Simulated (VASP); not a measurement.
# Cu12C in VASP: relaxation of the atoms with PBE

Aim: the relaxation of the atoms of Cu12C with PBE.

All numbers are computed with VASP 6.6.1; they aren't measurements. Logs are shortened: lines on timing, memory, paths and dates and some standing lists are left out, and cuts for length are marked.

**1. The cell of the first run**

The cell holds a slab with vacuum, 13 atoms: a = 5.132 Å, b = 5.132 Å, c = 19.622 Å, α = 90.00°, β = 90.00°, γ = 120.00°.

**2. Relaxation of the atoms, PBE**

INCAR

```
PREC = Accurate
ENCUT = 520
EDIFF = 1E-6
ISMEAR = 0
SIGMA = 0.1
LREAL = False
LASPH = True
NELM = 80
ALGO = Normal
ISIF = 2
LWAVE = False
LCHARG = False
LDIPOL = True
IDIPOL = 3
DIPOL = 0.5 0.5 0.323
GGA = PE
IBRION = 2
NSW = 36
EDIFFG = -0.025
KPAR = 4
```

KPOINTS

```
Automatic mesh
0
Gamma
  6 6 1
```

POSCAR

```
Cu12C
1.0
    5.1319544695      0.0000000000      0.0000000000
   -2.5659772347      4.4444029416      0.0000000000
    0.0000000000      0.0000000000     19.6215702048
Cu C
12 1
Selective dynamics
Direct
    0.3333333333      0.1666666667      0.2038572835  F F F
    0.3333333333      0.6666666667      0.2038572835  F F F
    0.8333333333      0.1666666667      0.2038572835  F F F
    0.8333333333      0.6666666667      0.2038572835  F F F
    0.1666666667      0.3333333333      0.3088788019  F F F
    0.1666666667      0.8333333333      0.3088788019  F F F
    0.6666666667      0.3333333333      0.3088788019  F F F
    0.6666666667      0.8333333333      0.3088788019  F F F
    0.0000000000      0.0000000000      0.4139103099  F F F
    0.0000000000      0.5000000000      0.4139103099  F F F
    0.5000000000      0.0000000000      0.4139103099  F F F
    0.5000000000      0.5000000000      0.4139103099  F F F
    0.0000000000      0.1666666667      0.4925028814  F F T
```

Potentials or basis: VASP PAW PBE potentials, release 64 (Cu, C).

Launch:

```
> cat potpaw_PBE.64/Cu/POTCAR potpaw_PBE.64/C/POTCAR > POTCAR
> mpirun -np 4 vasp_std > vasp.out
```

OUTCAR:

```text
PREC = Accurate
   ENCUT = 520
   EDIFF = 1E-6
   ISMEAR = 0
   LREAL = False
   LASPH = True
   NELM = 80
   ISIF = 2
   GGA = PE
   IBRION = 2
   NSW = 36
   EDIFFG = -0.025

 ion  position               nearest neighbor table
   1  0.333  0.167  0.204-   5 2.54   6 2.54   7 2.54   2 2.57   2 2.57   4 2.57   4 2.57   3 2.57
                             3 2.57
   2  0.333  0.667  0.204-   6 2.54   5 2.54   8 2.54   1 2.57   1 2.57   3 2.57   3 2.57   4 2.57
                             4 2.57
   3  0.833  0.167  0.204-   7 2.54   8 2.54   5 2.54   4 2.57   4 2.57   2 2.57   2 2.57   1 2.57
                             1 2.57
   4  0.833  0.667  0.204-   8 2.54   7 2.54   6 2.54   3 2.57   3 2.57   1 2.57   1 2.57   2 2.57
                             2 2.57
   5  0.167  0.333  0.309-   1 2.54   2 2.54   3 2.54   9 2.54  12 2.54  10 2.54   6 2.57   6 2.57
                             8 2.57   8 2.57   7 2.57   7 2.57
   6  0.167  0.833  0.309-   2 2.54   1 2.54   4 2.54  10 2.54  11 2.54   9 2.54   5 2.57   5 2.57
                             7 2.57   7 2.57   8 2.57   8 2.57
   7  0.667  0.333  0.309-   3 2.54   4 2.54   1 2.54  11 2.54  10 2.54  12 2.54   8 2.57   8 2.57
                             6 2.57   6 2.57   5 2.57   5 2.57
   8  0.667  0.833  0.309-   4 2.54   3 2.54   2 2.54  12 2.54   9 2.54  11 2.54   7 2.57   7 2.57
                             5 2.57   5 2.57   6 2.57   6 2.57
   9  0.000  0.000  0.414-  13 1.76   5 2.54   8 2.54   6 2.54  10 2.57  10 2.57  12 2.57  12 2.57
                            11 2.57  11 2.57
  10  0.000  0.500  0.414-  13 2.30   6 2.54   7 2.54   5 2.54   9 2.57   9 2.57  11 2.57  11 2.57
                            12 2.57  12 2.57
  11  0.500  0.000  0.414-   7 2.54   6 2.54   8 2.54  12 2.57  12 2.57  10 2.57  10 2.57   9 2.57
                             9 2.57
  12  0.500  0.500  0.414-   8 2.54   5 2.54   7 2.54  11 2.57  11 2.57   9 2.57   9 2.57  10 2.57
                            10 2.57
  13  0.000  0.167  0.493-   9 1.76  10 2.30

  LATTYP: Found a hexagonal cell.
 ALAT       =     5.1319544695
 C/A-ratio  =     3.8234108119

  Lattice vectors:

 A1 = (   5.1319544695,   0.0000000000,   0.0000000000)
 A2 = (  -2.5659772347,   4.4444029416,   0.0000000000)
 A3 = (   0.0000000000,   0.0000000000,  19.6215702048)

Analysis of symmetry for initial positions (statically):
=====================================================================
 Subroutine PRICEL returns:
 Original cell was already a primitive cell.

 Routine SETGRP: Setting up the symmetry group for a
 hexagonal supercell.

 Subroutine GETGRP returns: Found  1 space group operations
 (whereof  1 operations were pure point group operations)
 out of a pool of 24 trial point group operations.

The static configuration has the point symmetry C_1 .

Analysis of symmetry for dynamics (positions and initial velocities):
=====================================================================
 Subroutine PRICEL returns:
 Original cell was already a primitive cell.

 Routine SETGRP: Setting up the symmetry group for a
 hexagonal supercell.

 Subroutine GETGRP returns: Found  1 space group operations
 (whereof  1 operations were pure point group operations)
 out of a pool of 24 trial point group operations.

The dynamic configuration has the point symmetry C_1 .

Analysis of constrained symmetry for selective dynamics:
=====================================================================
 Subroutine PRICEL returns:
 Original cell was already a primitive cell.

 Routine SETGRP: Setting up the symmetry group for a
 hexagonal supercell.

 Subroutine GETGRP returns: Found  1 space group operations
 (whereof  1 operations were pure point group operations)
 out of a pool of 24 trial point group operations.

The constrained configuration has the point symmetry C_1 .

 Subroutine INISYM returns: Found  1 space group operations
 (whereof  1 operations are pure point group operations),
 and found     1 'primitive' translations

----------------------------------------------------------------------------------------

                                     Primitive cell

  volume of cell :     447.5381

  direct lattice vectors                    reciprocal lattice vectors
     5.131954470  0.000000000  0.000000000     0.194857535  0.112501051  0.000000000
    -2.565977235  4.444402942  0.000000000     0.000000000  0.225002101  0.000000000
     0.000000000  0.000000000 19.621570205     0.000000000  0.000000000  0.050964321

  length of vectors
     5.131954470  5.131954469 19.621570205     0.225002101  0.225002101  0.050964321

  position of ions in fractional coordinates (direct lattice)
     0.333333333  0.166666667  0.203857283
     0.333333333  0.666666667  0.203857283
     0.833333333  0.166666667  0.203857283
     0.833333333  0.666666667  0.203857283
     0.166666667  0.333333333  0.308878802
     0.166666667  0.833333333  0.308878802
     0.666666667  0.333333333  0.308878802
     0.666666667  0.833333333  0.308878802
     0.000000000  0.000000000  0.413910310
     0.000000000  0.500000000  0.413910310
     0.500000000  0.000000000  0.413910310
     0.500000000  0.500000000  0.413910310
     0.000000000  0.166666667  0.492502881

  ion indices of the primitive-cell ions
   primitive index   ion index
                 1           1
                 2           2
                 3           3
                 4           4
                 5           5
                 6           6
                 7           7
                 8           8
                 9           9
                10          10
                11          11
                12          12
                13          13

----------------------------------------------------------------------------------------

 KPOINTS: Automatic mesh

Automatic generation of k-mesh.
 Grid dimensions read from file:
 generate k-points for:    6    6    1

 Generating k-lattice:

  Cartesian coordinates                     Fractional coordinates (reciprocal lattice)
     0.032476256  0.018750175  0.000000000     0.166666667 -0.000000000  0.000000000
     0.000000000  0.037500350  0.000000000     0.000000000  0.166666667  0.000000000
     0.000000000  0.000000000  0.050964321     0.000000000  0.000000000  1.000000000

  Length of vectors
     0.037500350  0.037500350  0.050964321

  Shift w.r.t. Gamma in fractional coordinates (k-lattice)
     0.000000000  0.000000000  0.000000000

 Subroutine IBZKPT returns following result:
 ===========================================

 Found     20 irreducible k-points:

 Following reciprocal coordinates:
            Coordinates               Weight
  0.000000  0.000000  0.000000      1.000000
  0.166667  0.000000  0.000000      2.000000
  0.000000  0.166667  0.000000      2.000000
 -0.166667  0.166667  0.000000      2.000000
  0.333333  0.000000  0.000000      2.000000
  0.000000  0.333333  0.000000      2.000000
[... 12 lines left out ...]
  0.500000 -0.166667  0.000000      2.000000
  0.333333  0.333333  0.000000      2.000000
   k-points           NKPTS =     20   k-points in BZ     NKDIM =     20   number of bands    NBANDS=     81
   number of dos      NEDOS =    301   number of ions     NIONS =     13
   total plane-waves  NPLWV = 240000
   dimension x,y,z NGX =    40 NGY =   40 NGZ =  150
   dimension x,y,z NGXF=    80 NGYF=   80 NGZF=  300
   ions per type =              12   1
   NGX,Y,Z   is equivalent  to a cutoff of  12.96, 12.96, 12.71 a.u.
   NGXF,Y,Z  is equivalent  to a cutoff of  25.92, 25.92, 25.42 a.u.
 SYSTEM =  unknown system
   PREC   = accura    normal or accurate (medium, high low for compatibility)
   ISTART =      0    job   : 0-new  1-cont  2-samecut
   ICHARG =      2    charge: 1-file 2-atom 10-const
   ISPIN  =      1    spin polarized calculation?
   LNONCOLLINEAR =      F non collinear calculations
   LSORBIT =      F    spin-orbit coupling
   LASPH  =      T    aspherical Exc in radial PAW
   ENCUT  =  520.0 eV  38.22 Ry    6.18 a.u.   9.54  9.54 36.48*2*pi/ulx,y,z
   NELM   =     80;   NELMIN=  2; NELMDL= -5     # of ELM steps
   EDIFF  = 0.1E-05   stopping-criterion for ELM
   LREAL  =      F    real-space projection
   EDIFFG = -.3E-01   stopping-criterion for IOM
   NSW    =     36    number of steps for IOM
   IBRION =      2    ionic relax: 0-MD 1-quasi-New 2-CG
   NFREE  =      1    steps in history (QN), initial steepest desc. (CG)
   ISIF   =      2    stress and relaxation
   ISYM   =      2    0-nonsym 1-usesym 2-fastsym
   POTIM  = 0.5000    time-step for ionic-motion
   TEBEG  =    0.0;   TEEND  =   0.0 temperature during run
   PSTRESS=    0.0 pullay stress
   NELECT =     136.0000    total number of electrons
   NUPDOWN=      -1.0000    fix difference up-down
   EMIN   =  10.00;   EMAX   =-10.00  energy-range for DOS
   EFERMI =   0.00;   METHOD = LEGACY
   ISMEAR =     0;   SIGMA  =   0.10  broadening in eV -4-tet -1-fermi 0-gaus
   EFERMI_NEDOS =   21; number of points for ismear=-14 and -15
   IALGO  =     38    algorithm
   IMIX   =      4    mixing-type and parameters
     AMIX     =   0.40;   BMIX     =  1.00
     AMIX_MAG =   1.60;   BMIX_MAG =  1.00
  volume/ion in A,a.u.               =      34.43       232.32
  Fermi-wavevector in a.u.,A,eV,Ry     =   1.100638  2.079904 16.482150  1.211404
  Thomas-Fermi vector in A             =   2.237052
   LORBIT       =      0    0 simple, 1 ext, 2 COOP (PROOUT), +10 PAW based schemes
   GGA     = PE    functional components
   LHFCALC =     F    Hartree Fock is set to
   AEXX    =    0.0000 exact exchange contribution
   IVDW    =     0    specifies the selected vdW correction
   LEPSILON=     F    determine dielectric tensor
   LRPA    =     F    only Hartree local field effects (RPA)
 conjugate gradient relaxation of ions
 non-spin polarized calculation
 Gauss-broadening in eV      SIGMA  =   0.10
  energy-cutoff  :      520.00
  volume of cell :      447.54
 maximum number of plane-waves:     12109
 NGX is ok and might be reduce to    40

 dipolmoment           0.000000      0.000000     -0.342722 electrons x Angstroem

--------------------------------------- Ionic step        1  -------------------------------------------

 number of electron     136.0000026 magnetization

 Free energy of the ion-electron system (eV)
  ---------------------------------------------------
  ext. energy  EPLUGINS =         0.00000000
  ---------------------------------------------------
  free energy    TOTEN  =       -46.01395211 eV

  energy without entropy =      -46.00484345  energy(sigma->0) =      -46.00939778

------------------------ aborting loop because EDIFF is reached ----------------------------------------

  FORCE on cell =-STRESS in cart. coord.  units (eV):
  Direction    XX          YY          ZZ          XY          YZ          ZX
  --------------------------------------------------------------------------------------
  -------------------------------------------------------------------------------------
  Total       -3.3336542     -2.9286784     -0.6787613     -0.4984100      1.7159975     -1.2027593
  in kB      -11.9344155    -10.4846102     -2.4299520     -1.7842979      6.1432367     -4.3058541
  external PRESSURE =      -8.2829925 kB  Pullay stress =       0.0000000 kB
[... 81 lines left out ...]
--------------------------------------- Ionic step        3  -------------------------------------------

 number of electron     136.0000027 magnetization

 dipolmoment           0.000000      0.000000      0.145749 electrons x Angstroem

 Free energy of the ion-electron system (eV)
  ---------------------------------------------------
  ext. energy  EPLUGINS =         0.00000000
  ---------------------------------------------------
  free energy    TOTEN  =       -46.05446715 eV

  energy without entropy =      -46.04619646  energy(sigma->0) =      -46.05033180

 E-fermi :  -0.9297     XC(G=0):  -5.1873

 val. band max:       -1.0576510079   @ k =   0.0000   0.0000   0.0000
 cond. band min:      -0.8976084390   @ k =   0.5000  -0.0000   0.0000
 fundamental gap:      0.1600425689
 Fermi energy:        -0.9297381391

 k-point     1 :       0.0000    0.0000    0.0000
  band No.  band energies     occupation
      1     -11.4355      2.00000
      2      -9.4052      2.00000
      3      -7.3648      2.00000
      4      -6.2966      2.00000
      5      -6.0454      2.00000
      6      -5.8975      2.00000
[... 1649 lines left out ...]
     79       3.8925      0.00000
     80       4.7800      0.00000
 [bands above 80 left out]

------------------------ aborting loop because EDIFF is reached ----------------------------------------

 vacuum level on the upper side and lower side of the slab       (xc-potential included)         0.427        -0.583

  FORCE on cell =-STRESS in cart. coord.  units (eV):
  Direction    XX          YY          ZZ          XY          YZ          ZX
  --------------------------------------------------------------------------------------
  -------------------------------------------------------------------------------------
  Total       -3.2457117     -2.5236596      1.2245022     -0.7946105      2.5071626     -1.6676084
  in kB      -11.6195829     -9.0346509      4.3836933     -2.8446896      8.9755921     -5.9700046
  external PRESSURE =      -5.4235135 kB  Pullay stress =       0.0000000 kB
[... 28 lines left out ...]
  FREE ENERGIE OF THE ION-ELECTRON SYSTEM (eV)
  ---------------------------------------------------
  free  energy   TOTEN  =       -46.0544671501 eV

  energy  without entropy=      -46.0461964553  energy(sigma->0) =      -46.05033180

 reached required accuracy - stopping structural energy minimisation

 vacuum level on the upper side and lower side of the slab         4.790         3.749
```

It took 10 min on 4 MPI ranks of Intel Xeon 6975P-C (Granite Rapids), shared host; peak memory 0.93 GiB.

Results:

- Free energy: -46.0545 eV
- Energy gained by relaxing: 3.1 meV/atom
- Ionic steps: 3
- Band gap on the k mesh: zero (bands 68 and 69 overlap by 0.23 eV)

Step by step:
```tsv
step	energy change (eV)	largest force on free atoms (eV/Å)	pressure (GPa)
1	0.0000	1.1160	-0.83
2	-0.0384	0.2760	-0.62
3	-0.0405	0.0004	-0.54
```

Final structure:
```
Cu C
1.0
     5.13195    0.00000    0.00000
    -2.56598    4.44440    0.00000
     0.00000    0.00000   19.62157
Cu C
12 1
Direct
  0.33333 0.16667 0.20386
  0.33333 0.66667 0.20386
  0.83333 0.16667 0.20386
  0.83333 0.66667 0.20386
  0.16667 0.33333 0.30888
  0.16667 0.83333 0.30888
  0.66667 0.33333 0.30888
  0.66667 0.83333 0.30888
  0.00000 0.00000 0.41391
  0.00000 0.50000 0.41391
  0.50000 0.00000 0.41391
  0.50000 0.50000 0.41391
  0.00000 0.16667 0.48898
```

The gap in the log of VASP goes by the Fermi energy; the results here count the filled bands.